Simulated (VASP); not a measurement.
The system is Sn3O.

```
O Sn
1.0
     3.60000    0.00000    0.00000
     0.00000    3.60000    0.00000
     0.00000    0.00000    3.60000
O Sn
1 3
Direct
  0.00000 0.00000 0.00000
  0.00000 0.50000 0.50000
  0.50000 0.00000 0.50000
  0.50000 0.50000 0.00000
```

| Property | Result |
| --- | --- |
| Program | VASP 6.6.1 |
| Task | relaxation of cell and atoms |
| Functional | PBE |
| Dispersion | D3(BJ) |
| Potentials or basis | VASP PAW PBE potentials, release 64 (O, Sn_d) |
| Cutoff | 600 eV |
| k mesh | 6 × 6 × 6 |
| Occupations | gaussian, width 0.05 eV |
| Spin | no spin polarisation |

At the start: pressure 163.7 GPa; volume 11.66 Å³/atom.

Q: Where does the relaxation end?

A: Over 5 steps the energy falls by 2804.6 meV/atom and the volume is 21.08 Å³/atom (+80.7 %); space group Pm-3m (No. 221, to 0.1 Å) before and after.

Step by step:
| step | energy change (eV) | largest force (eV/Å) | pressure (GPa) | volume (Å³) |
| --- | --- | --- | --- | --- |
| 1 | 0.0000 | 0.0000 | 163.69 | 46.66 |
| 2 | -2.6518 | 0.0000 | -18.77 | 182.25 |
| 3 | -11.0737 | 0.0000 | -5.76 | 91.97 |
| 4 | -11.1753 | 0.0000 | -3.29 | 88.40 |
| 5 | -11.2183 | 0.0000 | 0.02 | 84.33 |

Final structure:
```xyz
4
Lattice="4.3852 0.0000 0.0000 0.0000 4.3852 0.0000 0.0000 0.0000 4.3852" Properties=species:S:1:pos:R:3 pbc="T T T"
O     0.0000    0.0000    0.0000
Sn    0.0000    2.1926    2.1926
Sn    2.1926    0.0000    2.1926
Sn    2.1926    2.1926    0.0000
```

Caveat: the volume moved by over 15 % at a fixed basis, so the end points are rough.

Run time: the PBE+D3(BJ) cell relaxation behind this (4 atoms in its input) took 3.7 min of wall time on one MPI rank of Intel Xeon 8481C. Command: `mpirun -np 1 vasp_std > vasp.out`. The host was shared with other jobs.
